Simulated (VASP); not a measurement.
# BrO2 (fluorite type) (Fm-3m) in VASP: notebook, part 2 of 2

VASP 6.6.1.

### Step 3. Single point, PBE

This run uses another cell than the first one, of 12.58 Å³/atom.

INCAR

```
SYSTEM = BrO2
ALGO = Normal
EDIFF = 1E-6
ENCUT = 600
GGA = PE
GGA_COMPAT = .FALSE.
ISIF = 2
ISMEAR = -1
LASPH = .TRUE.
LCHARG = .FALSE.
LREAL = .FALSE.
LWAVE = .FALSE.
NBANDS = 16
NELM = 120
PREC = Accurate
SIGMA = 0.06122561905347299
```

KPOINTS

```
k-points
0
G
  12 12 12
  0 0 0
```

POSCAR

```
BrO2
1.0
    0.0000000000      2.6625822548      2.6625822548
    2.6625822548      0.0000000000      2.6625822548
    2.6625822548      2.6625822548      0.0000000000
Br O
1 2
Direct
    0.0000000000      0.0000000000      0.0000000000
    0.2500000000      0.2500000000      0.2500000000
    0.7500000000      0.7500000000      0.7500000000
```

Potentials or basis: VASP PAW PBE potentials, release 64 (Br, O).

Started as:

```sh
$ cat potpaw_PBE.64/Br/POTCAR potpaw_PBE.64/O/POTCAR > POTCAR
$ mpirun -np 1 vasp_std > vasp.out
```

OUTCAR:

```text
SYSTEM = BrO2
   EDIFF = 1E-6
   ENCUT = 600
   GGA = PE
   ISIF = 2
   ISMEAR = -1
   LASPH = .TRUE.
   LREAL = .FALSE.
   NELM = 120
   PREC = Accurate

 ion  position               nearest neighbor table
   1  0.000  0.000  0.000-   3 2.31   3 2.31   3 2.31   2 2.31   3 2.31   2 2.31   2 2.31   2 2.31

   2  0.250  0.250  0.250-   1 2.31   1 2.31   1 2.31   1 2.31
   3  0.750  0.750  0.750-   1 2.31   1 2.31   1 2.31   1 2.31

  LATTYP: Found a face centered cubic cell.
 ALAT       =     5.3251645096

  Lattice vectors:

 A1 = (   0.0000000000,   2.6625822548,   2.6625822548)
 A2 = (   2.6625822548,   0.0000000000,   2.6625822548)
 A3 = (   2.6625822548,   2.6625822548,   0.0000000000)

Analysis of symmetry for initial positions (statically):
=====================================================================
 Subroutine PRICEL returns:
 Original cell was already a primitive cell.

 Routine SETGRP: Setting up the symmetry group for a
 face centered cubic supercell.

 Subroutine GETGRP returns: Found 48 space group operations
 (whereof 48 operations were pure point group operations)
 out of a pool of 48 trial point group operations.

The static configuration has the point symmetry O_h .

Analysis of symmetry for dynamics (positions and initial velocities):
=====================================================================
 Subroutine PRICEL returns:
 Original cell was already a primitive cell.

 Routine SETGRP: Setting up the symmetry group for a
 face centered cubic supercell.

 Subroutine GETGRP returns: Found 48 space group operations
 (whereof 48 operations were pure point group operations)
 out of a pool of 48 trial point group operations.

The dynamic configuration has the point symmetry O_h .

 Subroutine INISYM returns: Found 48 space group operations
 (whereof 48 operations are pure point group operations),
 and found     1 'primitive' translations

----------------------------------------------------------------------------------------

                                     Primitive cell

  volume of cell :      37.7519

  direct lattice vectors                    reciprocal lattice vectors
     0.000000000  2.662582255  2.662582255    -0.187787626  0.187787626  0.187787626
     2.662582255  0.000000000  2.662582255     0.187787626 -0.187787626  0.187787626
     2.662582255  2.662582255  0.000000000     0.187787626  0.187787626 -0.187787626

  length of vectors
     3.765459936  3.765459936  3.765459936     0.325257709  0.325257709  0.325257709

  position of ions in fractional coordinates (direct lattice)
     0.000000000  0.000000000  0.000000000
     0.250000000  0.250000000  0.250000000
     0.750000000  0.750000000  0.750000000

  ion indices of the primitive-cell ions
   primitive index   ion index
                 1           1
                 2           2
                 3           3

----------------------------------------------------------------------------------------

 KPOINTS: k-points

Automatic generation of k-mesh.
 Grid dimensions read from file:
 generate k-points for:   12   12   12

 Generating k-lattice:

  Cartesian coordinates                     Fractional coordinates (reciprocal lattice)
    -0.015648969  0.015648969  0.015648969     0.083333333  0.000000000  0.000000000
     0.015648969 -0.015648969  0.015648969     0.000000000  0.083333333  0.000000000
     0.015648969  0.015648969 -0.015648969     0.000000000  0.000000000  0.083333333

  Length of vectors
     0.027104809  0.027104809  0.027104809

  Shift w.r.t. Gamma in fractional coordinates (k-lattice)
     0.000000000  0.000000000  0.000000000

 Subroutine IBZKPT returns following result:
 ===========================================

 Found     72 irreducible k-points:

 Following reciprocal coordinates:
            Coordinates               Weight
  0.000000  0.000000  0.000000      1.000000
  0.083333  0.000000  0.000000      8.000000
  0.166667  0.000000  0.000000      8.000000
  0.250000  0.000000  0.000000      8.000000
  0.333333  0.000000  0.000000      8.000000
  0.416667  0.000000  0.000000      8.000000
[... 16 lines left out ...]
  0.500000  0.166667  0.000000     24.000000
 -0.416667  0.166667  0.000000     24.000000
 [... further k-points ...]
   k-points           NKPTS =     72   k-points in BZ     NKDIM =     72   number of bands    NBANDS=     16
   number of dos      NEDOS =    301   number of ions     NIONS =      3
   total plane-waves  NPLWV =  27000
   dimension x,y,z NGX =    30 NGY =   30 NGZ =   30
   dimension x,y,z NGXF=    60 NGYF=   60 NGZF=   60
   ions per type =               1   2
   NGX,Y,Z   is equivalent  to a cutoff of  13.25, 13.25, 13.25 a.u.
   NGXF,Y,Z  is equivalent  to a cutoff of  26.49, 26.49, 26.49 a.u.
 SYSTEM =  BrO2
   PREC   = accura    normal or accurate (medium, high low for compatibility)
   ISTART =      0    job   : 0-new  1-cont  2-samecut
   ICHARG =      2    charge: 1-file 2-atom 10-const
   ISPIN  =      1    spin polarized calculation?
   LNONCOLLINEAR =      F non collinear calculations
   LSORBIT =      F    spin-orbit coupling
   LASPH  =      T    aspherical Exc in radial PAW
   ENCUT  =  600.0 eV  44.10 Ry    6.64 a.u.   7.52  7.52  7.52*2*pi/ulx,y,z
   NELM   =    120;   NELMIN=  2; NELMDL= -5     # of ELM steps
   EDIFF  = 0.1E-05   stopping-criterion for ELM
   LREAL  =      F    real-space projection
   EDIFFG = 0.1E-04   stopping-criterion for IOM
   NSW    =      0    number of steps for IOM
   IBRION =     -1    ionic relax: 0-MD 1-quasi-New 2-CG
   NFREE  =      0    steps in history (QN), initial steepest desc. (CG)
   ISIF   =      2    stress and relaxation
   ISYM   =      2    0-nonsym 1-usesym 2-fastsym
   POTIM  = 0.5000    time-step for ionic-motion
   TEBEG  =    0.0;   TEEND  =   0.0 temperature during run
   PSTRESS=    0.0 pullay stress
   NELECT =      19.0000    total number of electrons
   NUPDOWN=      -1.0000    fix difference up-down
   EMIN   =  10.00;   EMAX   =-10.00  energy-range for DOS
   EFERMI =   0.00;   METHOD = LEGACY
   ISMEAR =    -1;   SIGMA  =   0.06  broadening in eV -4-tet -1-fermi 0-gaus
   EFERMI_NEDOS =   21; number of points for ismear=-14 and -15
   IALGO  =     38    algorithm
   IMIX   =      4    mixing-type and parameters
     AMIX     =   0.40;   BMIX     =  1.00
     AMIX_MAG =   1.60;   BMIX_MAG =  1.00
  volume/ion in A,a.u.               =      12.58        84.92
  Fermi-wavevector in a.u.,A,eV,Ry     =   1.302206  2.460812 23.071947  1.695740
  Thomas-Fermi vector in A             =   2.433289
   LORBIT       =      0    0 simple, 1 ext, 2 COOP (PROOUT), +10 PAW based schemes
   GGA     = PE    functional components
   LHFCALC =     F    Hartree Fock is set to
   AEXX    =    0.0000 exact exchange contribution
   IVDW    =     0    specifies the selected vdW correction
   LEPSILON=     F    determine dielectric tensor
   LRPA    =     F    only Hartree local field effects (RPA)
 non-spin polarized calculation
  energy-cutoff  :      600.00
  volume of cell :       37.75
 maximum number of plane-waves:      1283
   NGX = 15   NGY = 15   NGZ = 15

 number of electron      19.0000007 magnetization

 Free energy of the ion-electron system (eV)
  ---------------------------------------------------
  ext. energy  EPLUGINS =         0.00000000
  ---------------------------------------------------
  free energy    TOTEN  =        -8.29445052 eV

  energy without entropy =       -8.27625203  energy(sigma->0) =       -8.28535128

 E-fermi :   4.2422     XC(G=0): -10.6428

 val. band max:        4.2385710074   @ k =   0.4167   0.1667   0.0000
 cond. band min:       4.2626570788   @ k =  -0.3333   0.5000   0.1667
 fundamental gap:      0.0240860714
 Fermi energy:         4.2422133229

 k-point     1 :       0.0000    0.0000    0.0000
  band No.  band energies     occupation
      1     -16.7913      2.00000
      2     -12.5227      2.00000
      3      -9.1865      2.00000
      4      -0.5222      2.00000
      5      -0.5222      2.00000
      6      -0.5222      2.00000
[... 8 lines left out ...]
     15      15.1613      0.00000
     16      21.0639      0.00000
[... 419 lines left out ...]
 k-point    24 :      -0.4167    0.1667    0.0000
  band No.  band energies     occupation
      1     -14.7912      2.00000
      2     -13.8010      2.00000
      3     -11.5570      2.00000
      4      -2.2245      2.00000
      5      -2.1622      2.00000
      6      -1.3598      2.00000
[... 8 lines left out ...]
     15      17.5569      0.00000
     16      18.1983      0.00000

 [... further k-points ...]

------------------------ aborting loop because EDIFF is reached ----------------------------------------

  FORCE on cell =-STRESS in cart. coord.  units (eV):
  Direction    XX          YY          ZZ          XY          YZ          ZX
  --------------------------------------------------------------------------------------
  -------------------------------------------------------------------------------------
  Total       -0.5510851     -0.5510851     -0.5510851      0.0000000      0.0000000     -0.0000000
  in kB      -23.3878414    -23.3878414    -23.3878414      0.0000000      0.0000000     -0.0000000
  external PRESSURE =     -23.3878414 kB  Pullay stress =       0.0000000 kB

 VOLUME and BASIS-vectors are now :
 -----------------------------------------------------------------------------
  energy-cutoff  :      600.00
  volume of cell :       37.75
      direct lattice vectors                 reciprocal lattice vectors
     0.000000000  2.662582255  2.662582255    -0.187787626  0.187787626  0.187787626
     2.662582255  0.000000000  2.662582255     0.187787626 -0.187787626  0.187787626
     2.662582255  2.662582255  0.000000000     0.187787626  0.187787626 -0.187787626

 POSITION                                       TOTAL-FORCE (eV/Angst)
 -----------------------------------------------------------------------------------
      0.00000      0.00000      0.00000         0.000000      0.000000      0.000000
      1.33129      1.33129      1.33129        -0.000000      0.000000      0.000000
      3.99387      3.99387      3.99387        -0.000000     -0.000000     -0.000000
 -----------------------------------------------------------------------------------
    total drift:                               -0.000000     -0.000000      0.000000

  FREE ENERGIE OF THE ION-ELECTRON SYSTEM (eV)
  ---------------------------------------------------
  free  energy   TOTEN  =        -8.2944505246 eV

  energy  without entropy=       -8.2762520278  energy(sigma->0) =       -8.28535128
```

stdout:

```text
POSCAR found type information on POSCAR BrO
 POSCAR found :  2 types and       3 ions
 scaLAPACK will be used
 LDA part: xc-table for (Slater+PW92), standard interpolation
 POSCAR, INCAR and KPOINTS ok, starting setup
 FFT: planning ... GRIDC
 FFT: planning ... GRID_SOFT
 FFT: planning ... GRID
 WAVECAR not read
 entering main loop
```

Wall time 45 s (1 thread of Intel Xeon 8481C, shared host); peak memory 0.2 GiB.

What came out:

- Free energy: -8.2945 eV
- Pressure: -2.3 GPa
- Band gap on the k mesh: zero (an odd number of electrons rules out a gap without spin polarisation)

Levels at points of the mesh, in eV from the Fermi level:
```
           k point  band 8  band 9  band 10  band 11  band 12  band 13
(0.00, 0.00, 0.00)   -4.12   -4.12    -0.14    -0.14    -0.14     8.94
(0.50, 0.00, 0.00)   -3.33   -1.59     0.93     0.93     1.06    10.58
(0.50, 0.50, 0.00)   -1.64   -1.64    -1.20     1.69     1.69     7.91
```

Caveat: an odd number of electrons without spin polarisation forces a metal; a magnetic or distorted state may lie lower.

### Step 4. Single point, PBE

This run uses another cell than the first one, of 12.09 Å³/atom.

INCAR

```
SYSTEM = BrO2
  ALGO = Normal
  EDIFF = 1E-6
  ENCUT = 600
  GGA = PE
  GGA_COMPAT = .False.
  ISIF = 2
  ISMEAR = -1
  LASPH = .True.
  LCHARG = .False.
  LREAL = .False.
  LWAVE = .False.
  NBANDS = 16
  NELM = 120
  PREC = Accurate
  SIGMA = 0.06122561905347299
```

KPOINTS

```
k-points
0
Gamma
  12 12 12
  0 0 0
```

POSCAR

```
BrO2
1.0
    0.0000000000      2.6273121117      2.6273121117
    2.6273121117      0.0000000000      2.6273121117
    2.6273121117      2.6273121117      0.0000000000
Br O
1 2
Direct
    0.0000000000      0.0000000000      0.0000000000
    0.2500000000      0.2500000000      0.2500000000
    0.7500000000      0.7500000000      0.7500000000
```

Started as:

```sh
$ cat potpaw_PBE.64/Br/POTCAR potpaw_PBE.64/O/POTCAR > POTCAR
$ mpirun -np 1 vasp_std > vasp.out
```

Run time: 36 s. Hardware: 1 thread of Intel Xeon 8481C, shared host; peak memory 0.2 GiB.

It converged, with:

```
Free energy            : -8.2937 eV
Pressure               : 2.1 GPa
Band gap on the k mesh : zero (an odd number of electrons rules out a gap without spin polarisation)
```

Levels at points of the mesh, in eV from the Fermi level:
| k point | band 8 | band 9 | band 10 | band 11 | band 12 | band 13 |
| --- | --- | --- | --- | --- | --- | --- |
| (0.00, 0.00, 0.00) | -4.41 | -4.41 | -0.20 | -0.20 | -0.20 | 8.99 |
| (0.50, 0.00, 0.00) | -3.59 | -1.66 | 0.97 | 0.97 | 1.16 | 10.52 |
| (0.50, 0.50, 0.00) | -1.78 | -1.78 | -1.31 | 1.80 | 1.80 | 7.82 |

Caveat: an odd number of electrons without spin polarisation forces a metal; a magnetic or distorted state may lie lower.

### Step 5. Summary

| level | cell | k mesh | cutoff (eV) | smearing | gap on the mesh (eV) | pressure (GPa) |
| --- | --- | --- | --- | --- | --- | --- |
| r2SCAN | a = 3.790 Å, angles 60.0°, 3 atoms | 11 × 11 × 11 | 660 | fermi-dirac 0.1 eV | none | -7.8 |
| PBE | a = 3.765 Å, angles 60.0°, 3 atoms | 12 × 12 × 12 | 600 | fermi-dirac 0.0612256 eV | none | -2.3 |
| PBE | a = 3.716 Å, angles 60.0°, 3 atoms | 12 × 12 × 12 | 600 | fermi-dirac 0.0612256 eV | none | 2.1 |

Alike in all rows: task single point; potentials or basis VASP PAW PBE potentials, release 64 (Br, O); no spin polarisation.

Caveats: an odd number of electrons without spin polarisation forces a metal; a magnetic or distorted state may lie lower; the cell stands under tension (at least some runs); the PAW data sets were made with another functional, which shifts forces and pressure a little (at least some runs).

Absolute energies hang on the potentials; compare differences alone.

The gap in the log of VASP goes by the Fermi energy; the results here count the filled bands.